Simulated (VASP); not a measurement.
# BAs in VASP: single point with PBEsol+D3(BJ)

Aim: the single point of BAs with PBEsol+D3(BJ).

Everything below comes from runs of VASP 6.6.1. Logs are shortened: lines on timing, memory, paths and dates and some standing lists are left out, and cuts for length are marked.

### Step 1. The cell of the first run

The cell holds a slab with vacuum, 2 atoms: a = 3.298 Å, b = 3.298 Å, c = 21.560 Å, α = 90.00°, β = 90.00°, γ = 120.00°.

### Step 2. Single point, PBEsol+D3(BJ)

File INCAR:

```
SYSTEM = BAs
PREC     = Accurate       ! precision mode
ENCUT    = 420            ! plane-wave cutoff, eV
EDIFF    = 1E-6           ! SCF threshold, eV
ISMEAR   = 0              ! smearing method
SIGMA    = 0.04           ! smearing width, eV
LREAL    = .False.        ! projectors in reciprocal space
LASPH    = .True.         ! aspherical terms in the spheres
NELM     = 120            ! most SCF steps
ALGO     = Normal         ! electronic algorithm
ISIF     = 2              ! what is computed and relaxed
LWAVE    = .False.        ! write WAVECAR
LCHARG   = .False.        ! write CHGCAR
LDIPOL   = .True.       
IDIPOL   = 3            
DIPOL    = 0.5 0.5 0.650
GGA      = PS             ! functional
IVDW     = 12             ! dispersion correction
NBANDS   = 11             ! bands
GGA_COMPAT= .False.      
NELMDL   = -8
```

File KPOINTS:

```
Automatic mesh
0
Gamma
  12 12 1
  0 0 0
```

File POSCAR:

```
BAs
1.0
    3.2979551682      0.0000000000      0.0000000000
   -1.6489775841      2.8561129562      0.0000000000
    0.0000000000      0.0000000000     21.5600000000
B As
1 1
Direct
    0.3333333333      0.6666666667      0.6517997032
    0.0000000000      0.0000000000      0.6484072793
```

Potentials or basis: VASP PAW PBE potentials, release 64 (B, As).

Command:

```bash
cat potpaw_PBE.64/B/POTCAR potpaw_PBE.64/As/POTCAR > POTCAR
mpirun -np 1 vasp_std > vasp.out
```

OUTCAR:

```text
SYSTEM = BAs
   PREC = Accurate
   ENCUT = 420
   EDIFF = 1E-6
   ISMEAR = 0
   LREAL = .False.
   LASPH = .True.
   NELM = 120
   ISIF = 2
   GGA = PS
   IVDW = 12
   NELMDL = -8
 IVDW          = 12

 ion  position               nearest neighbor table
   1  0.333  0.667  0.652-   2 1.91   2 1.91   2 1.91
   2  0.000  0.000  0.648-   1 1.91   1 1.91   1 1.91

  LATTYP: Found a hexagonal cell.
 ALAT       =     3.2979551682
 C/A-ratio  =     6.5373841973

  Lattice vectors:

 A1 = (   3.2979551682,   0.0000000000,   0.0000000000)
 A2 = (  -1.6489775841,   2.8561129562,   0.0000000000)
 A3 = (   0.0000000000,   0.0000000000,  21.5600000000)

Analysis of symmetry for initial positions (statically):
=====================================================================
 Subroutine PRICEL returns:
 Original cell was already a primitive cell.

 Routine SETGRP: Setting up the symmetry group for a
 hexagonal supercell.

 Subroutine GETGRP returns: Found  6 space group operations
 (whereof  6 operations were pure point group operations)
 out of a pool of 24 trial point group operations.

The static configuration has the point symmetry C_3v.

Analysis of symmetry for dynamics (positions and initial velocities):
=====================================================================
 Subroutine PRICEL returns:
 Original cell was already a primitive cell.

 Routine SETGRP: Setting up the symmetry group for a
 hexagonal supercell.

 Subroutine GETGRP returns: Found  6 space group operations
 (whereof  6 operations were pure point group operations)
 out of a pool of 24 trial point group operations.

The dynamic configuration has the point symmetry C_3v.

 Subroutine INISYM returns: Found  6 space group operations
 (whereof  6 operations are pure point group operations),
 and found     1 'primitive' translations

----------------------------------------------------------------------------------------

                                     Primitive cell

  volume of cell :     203.0808

  direct lattice vectors                    reciprocal lattice vectors
     3.297955168  0.000000000  0.000000000     0.303218191  0.175063104  0.000000000
    -1.648977584  2.856112956  0.000000000     0.000000000  0.350126208  0.000000000
     0.000000000  0.000000000 21.560000000     0.000000000  0.000000000  0.046382189

  length of vectors
     3.297955168  3.297955168 21.560000000     0.350126208  0.350126208  0.046382189

  position of ions in fractional coordinates (direct lattice)
     0.333333333  0.666666667  0.651799703
     0.000000000  0.000000000  0.648407279

  ion indices of the primitive-cell ions
   primitive index   ion index
                 1           1
                 2           2

----------------------------------------------------------------------------------------

 KPOINTS: Automatic mesh

Automatic generation of k-mesh.
 Grid dimensions read from file:
 generate k-points for:   12   12    1

 Generating k-lattice:

  Cartesian coordinates                     Fractional coordinates (reciprocal lattice)
     0.025268183  0.014588592  0.000000000     0.083333333 -0.000000000  0.000000000
     0.000000000  0.029177184  0.000000000     0.000000000  0.083333333  0.000000000
     0.000000000  0.000000000  0.046382189     0.000000000  0.000000000  1.000000000

  Length of vectors
     0.029177184  0.029177184  0.046382189

  Shift w.r.t. Gamma in fractional coordinates (k-lattice)
     0.000000000  0.000000000  0.000000000

 Subroutine IBZKPT returns following result:
 ===========================================

 Found     19 irreducible k-points:

 Following reciprocal coordinates:
            Coordinates               Weight
  0.000000  0.000000  0.000000      1.000000
  0.083333  0.000000  0.000000      6.000000
  0.166667 -0.000000  0.000000      6.000000
  0.250000  0.000000  0.000000      6.000000
  0.333333  0.000000  0.000000      6.000000
  0.416667 -0.000000  0.000000      6.000000
[... 11 lines left out ...]
  0.333333  0.250000  0.000000     12.000000
  0.333333  0.333333  0.000000      2.000000
   k-points           NKPTS =     19   k-points in BZ     NKDIM =     19   number of bands    NBANDS=     11
   number of dos      NEDOS =    301   number of ions     NIONS =      2
   total plane-waves  NPLWV =  82944
   dimension x,y,z NGX =    24 NGY =   24 NGZ =  144
   dimension x,y,z NGXF=    48 NGYF=   48 NGZF=  288
   ions per type =               1   1
   NGX,Y,Z   is equivalent  to a cutoff of  12.10, 12.10, 11.10 a.u.
   NGXF,Y,Z  is equivalent  to a cutoff of  24.20, 24.20, 22.21 a.u.
 SYSTEM =  BAs
   PREC   = accura    normal or accurate (medium, high low for compatibility)
   ISTART =      0    job   : 0-new  1-cont  2-samecut
   ICHARG =      2    charge: 1-file 2-atom 10-const
   ISPIN  =      1    spin polarized calculation?
   LNONCOLLINEAR =      F non collinear calculations
   LSORBIT =      F    spin-orbit coupling
   LASPH  =      T    aspherical Exc in radial PAW
   ENCUT  =  420.0 eV  30.87 Ry    5.56 a.u.   5.51  5.51 36.03*2*pi/ulx,y,z
   NELM   =    120;   NELMIN=  2; NELMDL= -8     # of ELM steps
   EDIFF  = 0.1E-05   stopping-criterion for ELM
   LREAL  =      F    real-space projection
   EDIFFG = 0.1E-04   stopping-criterion for IOM
   NSW    =      0    number of steps for IOM
   IBRION =     -1    ionic relax: 0-MD 1-quasi-New 2-CG
   NFREE  =      0    steps in history (QN), initial steepest desc. (CG)
   ISIF   =      2    stress and relaxation
   ISYM   =      2    0-nonsym 1-usesym 2-fastsym
   POTIM  = 0.5000    time-step for ionic-motion
   TEBEG  =    0.0;   TEEND  =   0.0 temperature during run
   PSTRESS=    0.0 pullay stress
   NELECT =       8.0000    total number of electrons
   NUPDOWN=      -1.0000    fix difference up-down
   EMIN   =  10.00;   EMAX   =-10.00  energy-range for DOS
   EFERMI =   0.00;   METHOD = LEGACY
   ISMEAR =     0;   SIGMA  =   0.04  broadening in eV -4-tet -1-fermi 0-gaus
   EFERMI_NEDOS =   21; number of points for ismear=-14 and -15
   IALGO  =     38    algorithm
   IMIX   =      4    mixing-type and parameters
     AMIX     =   0.40;   BMIX     =  1.00
     AMIX_MAG =   1.60;   BMIX_MAG =  1.00
  volume/ion in A,a.u.               =     101.54       685.23
  Fermi-wavevector in a.u.,A,eV,Ry     =   0.557034  1.052642  4.221712  0.310287
  Thomas-Fermi vector in A             =   1.591457
   LORBIT       =      0    0 simple, 1 ext, 2 COOP (PROOUT), +10 PAW based schemes
   GGA     = PS    functional components
   LHFCALC =     F    Hartree Fock is set to
   AEXX    =    0.0000 exact exchange contribution
   IVDW    =    12    specifies the selected vdW correction
   LEPSILON=     F    determine dielectric tensor
   LRPA    =     F    only Hartree local field effects (RPA)
 non-spin polarized calculation
 Gauss-broadening in eV      SIGMA  =   0.04
  energy-cutoff  :      420.00
  volume of cell :      203.08
 maximum number of plane-waves:      4035
 NGX is ok and might be reduce to    24
   NGX = 11   NGY = 11   NGZ = 73

 dipolmoment           0.000000      0.000000     -0.000000 electrons x Angstroem

 number of electron       8.0000001 magnetization

 dipolmoment           0.000000      0.000000      0.003827 electrons x Angstroem

 Free energy of the ion-electron system (eV)
  ---------------------------------------------------
  ext. energy  EPLUGINS =         0.00000000
  ---------------------------------------------------
  free energy    TOTEN  =       -11.19605227 eV

  energy without entropy =      -11.19605227  energy(sigma->0) =      -11.19605227

 E-fermi :  -3.2618     XC(G=0):  -2.0337

 val. band max:       -3.4599783926   @ k =   0.3333   0.3333   0.0000
 cond. band min:      -2.7590532728   @ k =   0.3333   0.3333   0.0000
 fundamental gap:      0.7009251198
 Fermi energy:        -3.2618179403

 k-point     1 :       0.0000    0.0000    0.0000
  band No.  band energies     occupation
      1     -17.6780      2.00000
      2      -7.7235      2.00000
      3      -4.8724      2.00000
      4      -4.8724      2.00000
      5       0.1261      0.00000
      6       1.2167      0.00000
      7       1.3063      0.00000
      8       1.4983      0.00000
      9       1.6183      0.00000
     10       1.6183      0.00000
     11       2.3407      0.00000

 k-point     2 :       0.0833    0.0000    0.0000
  band No.  band energies     occupation
      1     -17.5753      2.00000
      2      -7.6071      2.00000
      3      -5.5101      2.00000
      4      -5.1058      2.00000
      5       0.2469      0.00000
      6       1.0971      0.00000
      7       1.3433      0.00000
      8       1.6162      0.00000
      9       2.0733      0.00000
     10       2.2063      0.00000
     11       2.4647      0.00000

 k-point     3 :       0.1667   -0.0000    0.0000
  band No.  band energies     occupation
      1     -17.2702      2.00000
      2      -7.2612      2.00000
      3      -6.9335      2.00000
      4      -5.6418      2.00000
      5       0.5411      0.00000
      6       0.6733      0.00000
      7       1.7105      0.00000
      8       1.9965      0.00000
      9       2.7500      0.00000
     10       2.9922      0.00000
     11       3.2388      0.00000

 k-point     4 :       0.2500    0.0000    0.0000
  band No.  band energies     occupation
      1     -16.7749      2.00000
      2      -8.5602      2.00000
      3      -6.6965      2.00000
      4      -6.2260      2.00000
      5       0.0770      0.00000
      6       1.1248      0.00000
      7       1.6134      0.00000
      8       2.3817      0.00000
      9       2.6433      0.00000
     10       3.4934      0.00000
     11       3.7314      0.00000

 k-point     5 :       0.3333    0.0000    0.0000
  band No.  band energies     occupation
      1     -16.1235      2.00000
      2     -10.1094      2.00000
      3      -6.7078      2.00000
      4      -5.9436      2.00000
      5      -0.3530      0.00000
      6      -0.0222      0.00000
      7       2.1225      0.00000
      8       3.2285      0.00000
      9       3.5329      0.00000
     10       4.3523      0.00000
     11       4.6002      0.00000
[... 141 lines left out ...]
 k-point    16 :       0.4167    0.1667    0.0000
  band No.  band energies     occupation
      1     -14.8359      2.00000
      2     -11.7244      2.00000
      3      -8.5273      2.00000
      4      -4.2516      2.00000
      5      -2.1717      0.00000
      6       1.3684      0.00000
      7       3.9001      0.00000
      8       4.4556      0.00000
      9       5.1391      0.00000
     10       6.1214      0.00000
     11       6.4171      0.00000

 k-point    17 :       0.2500    0.2500    0.0000
  band No.  band energies     occupation
      1     -15.2230      2.00000
      2     -10.8670      2.00000
      3      -8.8893      2.00000
      4      -4.8204      2.00000
      5      -1.3273      0.00000
      6       2.6656      0.00000
      7       3.4085      0.00000
      8       3.6156      0.00000
      9       4.4617      0.00000
     10       4.8961      0.00000
     11       4.9544      0.00000

 k-point    18 :       0.3333    0.2500    0.0000
  band No.  band energies     occupation
      1     -14.7088      2.00000
      2     -11.4466      2.00000
      3      -9.3749      2.00000
      4      -4.0138      2.00000
      5      -2.2395      0.00000
      6       2.9239      0.00000
      7       3.1836      0.00000
      8       4.5017      0.00000
      9       5.4489      0.00000
     10       6.0334      0.00000
     11       6.2192      0.00000

 k-point    19 :       0.3333    0.3333    0.0000
  band No.  band energies     occupation
      1     -14.5021      2.00000
      2     -11.4810      2.00000
      3      -9.8075      2.00000
      4      -3.4600      2.00000
      5      -2.7591      0.00000
      6       2.8345      0.00000
      7       3.6266      0.00000
      8       5.2229      0.00000
      9       6.0255      0.00000
     10       6.4666      0.00000
     11       7.1294      0.00000

------------------------ aborting loop because EDIFF is reached ----------------------------------------

 vacuum level on the upper side and lower side of the slab       (xc-potential included)        -0.034        -0.102

 Edisp (eV)   -0.19058

 E8    (eV) :    -0.1219

  FORCE on cell =-STRESS in cart. coord.  units (eV):
  Direction    XX          YY          ZZ          XY          YZ          ZX
  --------------------------------------------------------------------------------------
  -------------------------------------------------------------------------------------
  Total       2.15517     2.15517    -0.01254     0.00000     0.00000     0.00000
  in kB      17.00291    17.00291    -0.09897     0.00000     0.00000     0.00000
  external pressure =       11.30 kB  Pullay stress =        0.00 kB

 VOLUME and BASIS-vectors are now :
 -----------------------------------------------------------------------------
  energy-cutoff  :      420.00
  volume of cell :      203.08
      direct lattice vectors                 reciprocal lattice vectors
     3.297955168  0.000000000  0.000000000     0.303218191  0.175063104  0.000000000
    -1.648977584  2.856112956  0.000000000     0.000000000  0.350126208  0.000000000
     0.000000000  0.000000000 21.560000000     0.000000000  0.000000000  0.046382189

 POSITION                                       TOTAL-FORCE (eV/Angst)
 -----------------------------------------------------------------------------------
     -0.00000      1.90408     14.05280        -0.000000      0.000000     -0.074002
      0.00000      0.00000     13.97966         0.000000     -0.000000      0.074002
 -----------------------------------------------------------------------------------
    total drift:                               -0.000000      0.000000     -0.000076

  FREE ENERGIE OF THE ION-ELECTRON SYSTEM (eV)
  ---------------------------------------------------
  free  energy   TOTEN  =       -11.3866340880 eV

  energy  without entropy=      -11.3866340880  energy(sigma->0) =      -11.38663409

 vacuum level on the upper side and lower side of the slab         1.348         1.276
```

It took 28 s on 1 thread of Intel Xeon 8481C, shared host; peak memory 0.28 GiB.

What came out:

- Free energy: -11.3866 eV
- Largest force: 0.074 eV/Å
- Band gap on the k mesh: 0.70 eV
- Dispersion energy per atom: -0.095 eV

Forces in eV/Å, atoms in the order of the input:
```
B    0.000  0.000 -0.074
As   0.000  0.000  0.074
```

Caveat: semilocal functionals underestimate gaps, and a narrow one can read as zero; the PAW data sets were made with another functional, which shifts forces and pressure a little.
